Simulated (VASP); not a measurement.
# Hg3Pt (I4/mmm) in VASP: notebook

Runs on Hg3Pt. Level: PBE. Tasks: single point.

Program: VASP 6.6.1. These are calculated values, not measurements. Logs are shortened: lines on timing, memory, paths and dates and some standing lists are left out, and cuts for length are marked.

## Step 1: The cell of the first run

It takes space group I4/mmm (No. 139, tetragonal). The conventional cell has a = 4.204 Å, b = 4.204 Å, c = 9.265 Å, α = 90.00°, β = 90.00°, γ = 90.00°. Within 3.9 Å of Hg (site symmetry -4m2) lie 8 Hg at 2.97 to 3.13 Å and 4 Pt at 3.13 Å. Within 3.9 Å of Hg (site symmetry 4/mmm) lie 4 Pt at 2.97 Å and 8 Hg at 3.13 Å. Pt (site symmetry 4/mmm) has 12 Hg at 2.97 to 3.13 Å within 3.9 Å.

## Step 2: Single point, PBE

File INCAR:

```
  ALGO = Normal
  EDIFF = 1E-6
  ENCUT = 500
  GGA = PE
  GGA_COMPAT = False
  ISIF = 2
  ISMEAR = 0
  LASPH = True
  LCHARG = False
  LREAL = False
  LWAVE = False
  NBANDS = 31
  NELM = 120
  PREC = Accurate
  SIGMA = 0.1
```

File KPOINTS:

```
k-points
0
Gamma
  4 4 4
```

File POSCAR:

```
Hg3Pt
1.0
   -2.1021830000      2.1021830000      4.6325320000
    2.1021830000     -2.1021830000      4.6325320000
    2.1021830000      2.1021830000     -4.6325320000
Hg Pt
3 1
Direct
    0.7500000000      0.2500000000      0.5000000000
    0.2500000000      0.7500000000      0.5000000000
    0.5000000000      0.5000000000      0.0000000000
    0.0000000000      0.0000000000      0.0000000000
```

Potentials or basis: VASP PAW PBE potentials, release 64 (Hg, Pt).

The run is started by

```sh
$ cat potpaw_PBE.64/Hg/POTCAR potpaw_PBE.64/Pt/POTCAR > POTCAR
$ mpirun -np 1 vasp_std > vasp.out
```

OUTCAR:

```text
EDIFF = 1E-6
   ENCUT = 500
   GGA = PE
   ISIF = 2
   ISMEAR = 0
   LASPH = True
   LREAL = False
   NELM = 120
   PREC = Accurate

 ion  position               nearest neighbor table
   1  0.750  0.250  0.500-   2 2.97   2 2.97   2 2.97   2 2.97   4 3.13   3 3.13   4 3.13   4 3.13
                             3 3.13   3 3.13   4 3.13   3 3.13
   2  0.250  0.750  0.500-   1 2.97   1 2.97   1 2.97   1 2.97   4 3.13   3 3.13   4 3.13   3 3.13
                             4 3.13   4 3.13   3 3.13   3 3.13
   3  0.500  0.500  0.000-   4 2.97   4 2.97   4 2.97   4 2.97   2 3.13   1 3.13   2 3.13   1 3.13
                             2 3.13   2 3.13   1 3.13   1 3.13
   4  0.000  0.000  0.000-   3 2.97   3 2.97   3 2.97   3 2.97   2 3.13   1 3.13   2 3.13   2 3.13
                             1 3.13   1 3.13   2 3.13   1 3.13

  LATTYP: Found a body centered tetragonal cell.
 ALAT       =     4.2043660000
 C/A-ratio  =     2.2036768445

  Lattice vectors:

 A1 = (  -2.1021830000,   2.1021830000,   4.6325320000)
 A2 = (   2.1021830000,  -2.1021830000,   4.6325320000)
 A3 = (   2.1021830000,   2.1021830000,  -4.6325320000)

Analysis of symmetry for initial positions (statically):
=====================================================================
 Subroutine PRICEL returns:
 Original cell was already a primitive cell.

 Routine SETGRP: Setting up the symmetry group for a
 body centered tetragonal supercell.

 Subroutine GETGRP returns: Found 16 space group operations
 (whereof 16 operations were pure point group operations)
 out of a pool of 16 trial point group operations.

The static configuration has the point symmetry D_4h.

Analysis of symmetry for dynamics (positions and initial velocities):
=====================================================================
 Subroutine PRICEL returns:
 Original cell was already a primitive cell.

 Routine SETGRP: Setting up the symmetry group for a
 body centered tetragonal supercell.

 Subroutine GETGRP returns: Found 16 space group operations
 (whereof 16 operations were pure point group operations)
 out of a pool of 16 trial point group operations.

The dynamic configuration has the point symmetry D_4h.

 Subroutine INISYM returns: Found 16 space group operations
 (whereof 16 operations are pure point group operations),
 and found     1 'primitive' translations

----------------------------------------------------------------------------------------

                                     Primitive cell

  volume of cell :      81.8878

  direct lattice vectors                    reciprocal lattice vectors
    -2.102183000  2.102183000  4.632532000     0.000000000  0.237847989  0.107932336
     2.102183000 -2.102183000  4.632532000     0.237847989  0.000000000  0.107932336
     2.102183000  2.102183000 -4.632532000     0.237847989  0.237847989  0.000000000

  length of vectors
     5.504425443  5.504425443  5.504425443     0.261191606  0.261191606  0.336367852

  position of ions in fractional coordinates (direct lattice)
     0.750000000  0.250000000  0.500000000
     0.250000000  0.750000000  0.500000000
     0.500000000  0.500000000  0.000000000
     0.000000000  0.000000000  0.000000000

  ion indices of the primitive-cell ions
   primitive index   ion index
                 1           1
                 2           2
                 3           3
                 4           4

----------------------------------------------------------------------------------------

 KPOINTS: k-points

Automatic generation of k-mesh.
 Grid dimensions read from file:
 generate k-points for:    4    4    4

 Generating k-lattice:

  Cartesian coordinates                     Fractional coordinates (reciprocal lattice)
     0.000000000  0.059461997  0.026983084     0.250000000  0.000000000  0.000000000
     0.059461997  0.000000000  0.026983084     0.000000000  0.250000000  0.000000000
     0.059461997  0.059461997  0.000000000     0.000000000  0.000000000  0.250000000

  Length of vectors
     0.065297902  0.065297902  0.084091963

  Shift w.r.t. Gamma in fractional coordinates (k-lattice)
     0.000000000  0.000000000  0.000000000

 Subroutine IBZKPT returns following result:
 ===========================================

 Found     13 irreducible k-points:

 Following reciprocal coordinates:
            Coordinates               Weight
  0.000000  0.000000  0.000000      1.000000
  0.250000 -0.000000  0.000000      8.000000
  0.500000 -0.000000  0.000000      4.000000
  0.250000  0.250000  0.000000      8.000000
  0.500000  0.250000  0.000000     16.000000
 -0.250000  0.250000  0.000000      4.000000
  0.500000  0.500000  0.000000      2.000000
  0.250000  0.250000  0.250000      2.000000
 -0.250000  0.250000  0.250000      4.000000
  0.500000  0.500000  0.250000      4.000000
 -0.250000  0.500000  0.250000      8.000000
 -0.250000 -0.250000  0.250000      2.000000
  0.500000  0.500000  0.500000      1.000000
[... 108 lines left out ...]

 k-point     4 :       0.2500    0.2500    0.0000
  band No.  band energies     occupation
      1      -3.9484      2.00000
      2      -3.5072      2.00000
      3      -3.3869      2.00000
      4      -3.1605      2.00000
      5      -3.0937      2.00000
      6      -2.8470      2.00000
[... 23 lines left out ...]
     30      13.5592      0.00000
     31      13.8868      0.00000

 k-point     5 :       0.5000    0.2500    0.0000
  band No.  band energies     occupation
      1      -3.5891      2.00000
      2      -3.4954      2.00000
      3      -3.3639      2.00000
      4      -3.1859      2.00000
      5      -2.9618      2.00000
      6      -2.7505      2.00000
[... 23 lines left out ...]
     30      14.7651      0.00000
     31      15.0763      0.00000

 k-point     6 :      -0.2500    0.2500    0.0000
  band No.  band energies     occupation
      1      -4.0725      2.00000
      2      -3.4243      2.00000
      3      -3.3645      2.00000
      4      -3.0951      2.00000
      5      -3.0369      2.00000
      6      -2.9930      2.00000
[... 23 lines left out ...]
     30      15.0640      0.00000
     31      15.2217      0.00000

 k-point     7 :       0.5000    0.5000    0.0000
  band No.  band energies     occupation
      1      -3.8310      2.00000
      2      -3.8208      2.00000
      3      -3.5138      2.00000
      4      -3.0941      2.00000
      5      -2.9290      2.00000
      6      -2.7488      2.00000
[... 23 lines left out ...]
     30      11.4847      0.00000
     31      16.5521      0.00000

 k-point     8 :       0.2500    0.2500    0.2500
  band No.  band energies     occupation
      1      -3.6787      2.00000
      2      -3.6787      2.00000
      3      -3.5725      2.00000
      4      -3.5667      2.00000
      5      -2.8973      2.00000
      6      -2.8973      2.00000
[... 23 lines left out ...]
     30      14.3439      0.00000
     31      14.3439      0.00000

 k-point     9 :      -0.2500    0.2500    0.2500
  band No.  band energies     occupation
      1      -3.3980      2.00000
      2      -3.1417      2.00000
      3      -3.0705      2.00000
      4      -3.0079      2.00000
      5      -2.9029      2.00000
      6      -2.8285      2.00000
[... 23 lines left out ...]
     30      11.7094      0.00000
     31      12.7080      0.00000

 k-point    10 :       0.5000    0.5000    0.2500
  band No.  band energies     occupation
      1      -3.8346      2.00000
      2      -3.4714      2.00000
      3      -3.3579      2.00000
      4      -3.2712      2.00000
      5      -3.1560      2.00000
      6      -2.9781      2.00000
[... 23 lines left out ...]
     30      11.9138      0.00000
     31      13.6442      0.00000

 k-point    11 :      -0.2500    0.5000    0.2500
  band No.  band energies     occupation
      1      -3.7533      2.00000
      2      -3.6046      2.00000
      3      -3.5369      2.00000
      4      -3.3511      2.00000
      5      -3.3384      2.00000
      6      -3.0835      2.00000
[... 23 lines left out ...]
     30      12.9194      0.00000
     31      13.6137      0.00000

 k-point    12 :      -0.2500   -0.2500    0.2500
  band No.  band energies     occupation
      1      -4.6364      2.00000
      2      -3.8176      2.00000
      3      -3.7977      2.00000
      4      -3.4987      2.00000
      5      -3.3638      2.00000
      6      -3.3638      2.00000
[... 23 lines left out ...]
     30      11.8929      0.00000
     31      12.1231      0.00000

 k-point    13 :       0.5000    0.5000    0.5000
  band No.  band energies     occupation
      1      -4.0019      2.00000
      2      -3.9658      2.00000
      3      -3.7570      2.00000
      4      -3.5791      2.00000
      5      -3.5791      2.00000
      6      -3.3056      2.00000
[... 23 lines left out ...]
     30      12.4534      0.00000
     31      15.1399      0.00000

------------------------ aborting loop because EDIFF is reached ----------------------------------------

  FORCE on cell =-STRESS in cart. coord.  units (eV):
  Direction    XX          YY          ZZ          XY          YZ          ZX
  --------------------------------------------------------------------------------------
  -------------------------------------------------------------------------------------
  Total       -0.1233218     -0.1233218      0.0358411      0.0000000      0.0000000      0.0000000
  in kB       -2.4128536     -2.4128536      0.7012487      0.0000000      0.0000000      0.0000000
  external PRESSURE =      -1.3748195 kB  Pullay stress =       0.0000000 kB

 VOLUME and BASIS-vectors are now :
 -----------------------------------------------------------------------------
  energy-cutoff  :      500.00
  volume of cell :       81.89
      direct lattice vectors                 reciprocal lattice vectors
    -2.102183000  2.102183000  4.632532000     0.000000000  0.237847989  0.107932336
     2.102183000 -2.102183000  4.632532000     0.237847989  0.000000000  0.107932336
     2.102183000  2.102183000 -4.632532000     0.237847989  0.237847989  0.000000000

 POSITION                                       TOTAL-FORCE (eV/Angst)
 -----------------------------------------------------------------------------------
      0.00000      2.10218      2.31627         0.000000      0.000000     -0.000000
      2.10218      0.00000      2.31627        -0.000000      0.000000      0.000000
      0.00000      0.00000      4.63253         0.000000     -0.000000      0.000000
      0.00000      0.00000      0.00000         0.000000     -0.000000      0.000000
 -----------------------------------------------------------------------------------
    total drift:                               -0.000000     -0.000000      0.000000

  FREE ENERGIE OF THE ION-ELECTRON SYSTEM (eV)
  ---------------------------------------------------
  free  energy   TOTEN  =        -5.9974438882 eV

  energy  without entropy=       -5.9903907326  energy(sigma->0) =       -5.99391731
```

Run time: 41 s. Hardware: 1 thread of Intel Xeon 8481C, shared host; peak memory 0.24 GiB.

Results:

| Quantity | Value |
| --- | --- |
| Free energy | -5.9974 eV |
| Pressure | -0.1 GPa |
| Band gap on the k mesh | zero (bands 23 and 24 overlap by 2.31 eV) |

Stress tensor (GPa, compression positive):
```
-0.24  0.00  0.00
 0.00 -0.24  0.00
 0.00  0.00  0.07
```

Levels at points of the mesh, in eV from the Fermi level:
| k point | band 19 | band 20 | band 21 | band 22 | band 23 | band 24 | band 25 | band 26 | band 27 | band 28 |
| --- | --- | --- | --- | --- | --- | --- | --- | --- | --- | --- |
| (0.00, 0.00, 0.00) | -2.20 | -2.19 | -1.33 | -0.83 | 1.39 | 1.71 | 3.66 | 3.83 | 3.83 | 4.16 |
| (0.50, 0.00, 0.00) | -2.59 | -2.07 | -1.93 | -1.68 | -1.43 | 0.42 | 4.63 | 4.98 | 5.48 | 5.67 |
| (0.50, 0.50, 0.00) | -2.26 | -2.20 | -1.88 | -1.69 | -1.33 | -0.54 | 0.34 | 0.99 | 4.62 | 5.03 |
| (0.50, 0.50, 0.50) | -1.95 | -1.76 | -1.76 | -1.36 | 0.46 | 0.46 | 2.57 | 3.69 | 7.42 | 7.46 |

Caveat: the k points lie up to 0.41 Å⁻¹ apart, too coarse for converged energies and pressures of a metal; spin-orbit coupling is left out, which moves the levels of the heavy elements.

## Step 3: Single point, PBE

File INCAR:

```
SYSTEM = Hg3Pt
  PREC = Accurate
  ENCUT = 500
  EDIFF = 1E-6
  ISMEAR = 1
  SIGMA = 0.19
  LREAL = .False.
  LASPH = .True.
  NELM = 120
  ALGO = Normal
  ISIF = 2
  LWAVE = .False.
  LCHARG = .False.
  GGA = PE
  NBANDS = 31
  GGA_COMPAT = .False.
```

File KPOINTS:

```
Automatic mesh
0
Gamma
  2 2 2
  0 0 0
```

POSCAR is that of step 2.

Potentials or basis: VASP PAW PBE potentials, release 64 (Hg, Pt).

The run is started by

```sh
$ cat potpaw_PBE.64/Hg/POTCAR potpaw_PBE.64/Pt/POTCAR > POTCAR
$ mpirun -np 1 vasp_std > vasp.out
```

Wall time 20 s (1 thread of Intel Xeon 8481C, shared host); peak memory 0.23 GiB.

The run converged. Its results:

```yaml
Free_energy: -6.0717 eV
Pressure: -3.0 GPa
Band_gap_on_the_k_mesh: zero (bands 23 and 24 overlap by 1.95 eV)
```

Stress tensor (GPa, compression positive):
```
-4.12  0.00  0.00
 0.00 -4.12  0.00
 0.00  0.00 -0.63
```

Levels at points of the mesh, in eV from the Fermi level:
```tsv
k point	band 20	band 21	band 22	band 23	band 24	band 25
(0.00, 0.00, 0.00)	-1.78	-0.95	-0.30	1.80	2.20	4.17
(0.50, 0.00, 0.00)	-1.90	-1.73	-1.34	-0.84	0.75	5.14
(0.50, 0.50, 0.00)	-1.95	-1.38	-1.36	-0.75	-0.15	0.67
(0.50, 0.50, 0.50)	-1.58	-1.58	-0.97	1.00	1.00	3.04
```

Caveat: the k points lie up to 0.82 Å⁻¹ apart, too coarse for converged energies and pressures of a metal; spin-orbit coupling is left out, which moves the levels of the heavy elements.

## Step 4: Single point, PBE

File INCAR:

```
SYSTEM = Hg3Pt
PREC     = Accurate       ! precision mode
ENCUT    = 500            ! plane-wave cutoff, eV
EDIFF    = 1E-6           ! SCF threshold, eV
ISMEAR   = 0              ! smearing method
SIGMA    = 0.1            ! smearing width, eV
LREAL    = .False.        ! projectors in reciprocal space
LASPH    = .True.         ! aspherical terms in the spheres
NELM     = 120            ! most SCF steps
ALGO     = Normal         ! electronic algorithm
ISIF     = 2              ! what is computed and relaxed
LWAVE    = .False.        ! write WAVECAR
LCHARG   = .False.        ! write CHGCAR
GGA      = PE             ! functional
NBANDS   = 31             ! bands
GGA_COMPAT= .False.
```

File KPOINTS:

```
Automatic mesh
0
Gamma
  3 3 4
  0 0 0
```

POSCAR is that of step 3.

The run is started by

```sh
$ cat potpaw_PBE.64/Hg/POTCAR potpaw_PBE.64/Pt/POTCAR > POTCAR
$ mpirun -np 1 vasp_std > vasp.out
```

It took 45 s on 1 thread of Intel Xeon 8481C, shared host; peak memory 0.25 GiB.

The run converged. Its results:

* Free energy: -5.8263 eV
* Pressure: -0.6 GPa
* Band gap on the k mesh: zero (bands 23 and 24 overlap by 1.97 eV)

Stress tensor (GPa, compression positive):
```
-0.42  0.00  0.00
 0.00 -0.42  0.00
 0.00  0.00 -0.91
```

Levels at points of the mesh, in eV from the Fermi level:
| k point | band 19 | band 20 | band 21 | band 22 | band 23 | band 24 | band 25 | band 26 | band 27 | band 28 |
| --- | --- | --- | --- | --- | --- | --- | --- | --- | --- | --- |
| (0.00, 0.00, 0.00) | -2.40 | -2.40 | -1.54 | -0.97 | 1.23 | 1.59 | 3.49 | 3.71 | 3.71 | 4.00 |
| (0.00, 0.00, 0.50) | -2.46 | -2.39 | -1.99 | -1.92 | -1.49 | -0.73 | 0.17 | 0.82 | 4.48 | 4.89 |

Caveat: the k points lie up to 0.53 Å⁻¹ apart, too coarse for converged energies and pressures of a metal; spin-orbit coupling is left out, which moves the levels of the heavy elements.

## Step 5: Single point, PBE

File INCAR:

```
SYSTEM = Hg3Pt
ALGO     = Normal         ! electronic algorithm
EDIFF    = 1E-6           ! SCF threshold, eV
ENCUT    = 500            ! plane-wave cutoff, eV
GGA      = PE             ! functional
GGA_COMPAT= .FALSE.      
ISIF     = 2              ! what is computed and relaxed
ISMEAR   = 0              ! smearing method
LASPH    = .TRUE.         ! aspherical terms in the spheres
LCHARG   = .FALSE.        ! write CHGCAR
LREAL    = .FALSE.        ! projectors in reciprocal space
LWAVE    = .FALSE.        ! write WAVECAR
NBANDS   = 31             ! bands
NELECT   = 45.5         
NELM     = 120            ! most SCF steps
PREC     = Accurate       ! precision mode
SIGMA    = 0.1            ! smearing width, eV
```

File KPOINTS:

```
k-points
0
G
  6 6 6
  0 0 0
```

POSCAR is that of step 4.

The run is started by

```sh
$ cat potpaw_PBE.64/Hg/POTCAR potpaw_PBE.64/Pt/POTCAR > POTCAR
$ mpirun -np 1 vasp_std > vasp.out
```

Run time: 68 s. Hardware: 1 thread of Intel Xeon 8481C, shared host; peak memory 0.27 GiB.

Results (log left out):

* Free energy: -8.1454 eV

Levels at points of the mesh, in eV from the Fermi level:
```
           k point  band 19  band 20  band 21  band 22  band 23  band 24  band 25  band 26  band 27  band 28
(0.00, 0.00, 0.00)    -1.93    -1.93    -1.13    -0.37     1.75     2.16     4.01     4.28     4.28     4.56
(0.50, 0.00, 0.00)    -2.36    -1.81    -1.68    -1.45    -1.00     0.75     5.07     5.42     5.92     6.08
(0.50, 0.50, 0.00)    -2.00    -1.91    -1.48    -1.39    -0.90    -0.27     0.67     1.29     5.04     5.45
(0.50, 0.50, 0.50)    -1.68    -1.51    -1.51    -1.15     0.91     0.91     2.98     4.04     7.88     7.89
```

Caveat: the cell carries a net charge on a neutralising background, which shifts energy and pressure; the cell is charged against a uniform background, so pressure and absolute levels hang on convention; spin-orbit coupling is left out, which moves the levels of the heavy elements.

## Step 6: Overview

| k mesh | smearing | gap on the mesh (eV) | pressure (GPa) |
| --- | --- | --- | --- |
| 4 × 4 × 4 | gaussian 0.1 eV | none | -0.1 |
| 2 × 2 × 2 | methfessel-paxton 0.19 eV | none | -3.0 |
| 3 × 3 × 4 | gaussian 0.1 eV | none | -0.6 |

Alike in all rows: task single point; level PBE; potentials or basis VASP PAW PBE potentials, release 64 (Hg, Pt); no spin polarisation; cell as given; cutoff (eV) 500.

Caveats: all runs use coarse meshes; spin-orbit coupling is left out, which moves the levels of the heavy elements.

Total energies depend on the potentials used, so only differences within one code and one set of settings carry meaning.
